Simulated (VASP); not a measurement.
Crystal: Sb2TeO4.

```
CELL_PARAMETERS angstrom
3.50760 -4.95769 0.00000
3.50760 4.95769 0.00000
0.00000 0.00000 3.49786
ATOMIC_POSITIONS crystal
Sb 0.00000 0.50000 0.50000
Sb 0.50000 0.00000 0.50000
Te 0.00000 0.00000 0.00000
O 0.23976 0.23976 0.50000
O 0.76024 0.76024 0.50000
O 0.75651 0.24349 0.00000
O 0.24349 0.75651 0.00000
```

The cell was generated, and may not be a known phase.

| Property | Result |
| --- | --- |
| Program | VASP 6.6.1 |
| Task | relaxation of cell and atoms |
| Functional | PBE |
| Potentials or basis | VASP PAW PBE potentials, release 64 (Sb, Te, O) |
| Cutoff | 600 eV |
| k mesh | 2 × 2 × 3 |
| Occupations | gaussian, width 0.15 eV |
| Spin | no spin polarisation |

At the start: pressure -2.9 GPa; volume 17.38 Å³/atom.

Q: How do energy, volume and symmetry change on relaxing?

A: Over 12 steps the energy falls by 68.2 meV/atom and the volume is 17.42 Å³/atom (+0.3 %); space group Cmmm (No. 65, to 0.1 Å) before and after.

The path:
```
step  energy change (eV)  largest force (eV/Å)  pressure (GPa)  volume (Å³)
   1              0.0000                1.4988           -2.93       121.65
   2             -0.2244                0.8468            3.22       116.11
   3             -0.2294                0.7010            4.53       115.11
   4             -0.3951                0.3405            2.71       117.41
   5             -0.4490                0.1657            0.79       120.04
   6             -0.4512                0.1062            1.08       119.62
   7             -0.4644                0.1204           -0.36       121.09
   8             -0.4646                0.1463           -0.54       121.29
   9             -0.4712                0.1482           -0.09       120.95
  10             -0.4730                0.1497            0.29       120.67
  11             -0.4758                0.1209            0.06       121.10
  12             -0.4777                0.0591           -0.41       121.97
```

Final structure:
```cif
data_structure
_symmetry_space_group_name_H-M 'P 1'
_symmetry_Int_Tables_number 1
_cell_length_a 5.9142
_cell_length_b 5.9142
_cell_length_c 3.6799
_cell_angle_alpha 90.000
_cell_angle_beta 90.000
_cell_angle_gamma 108.634
_cell_volume 121.97
loop_
_atom_site_label
_atom_site_type_symbol
_atom_site_fract_x
_atom_site_fract_y
_atom_site_fract_z
_atom_site_occupancy
Sb1 Sb 0.00000 0.50000 0.50000 1
Sb2 Sb 0.50000 0.00000 0.50000 1
Te1 Te 0.00000 0.00000 0.00000 1
O1 O 0.20544 0.20544 0.50000 1
O2 O 0.79456 0.79456 0.50000 1
O3 O 0.75643 0.24357 0.00000 1
O4 O 0.24357 0.75643 0.00000 1
```

Caveat: the k points lie up to 0.57 Å⁻¹ apart in the final cell, too coarse for converged energies and pressures of a metal; the relaxation stopped at a loose force limit of 0.08 eV/Å, so its end isn't a converged minimum.

Cost: the PBE cell relaxation behind this (7 atoms in its input) took 6.3 min of wall time on one MPI rank of Intel Xeon 8481C. Command: `mpirun -np 1 vasp_std > vasp.out`. The host was shared with other jobs, which can slow a run.
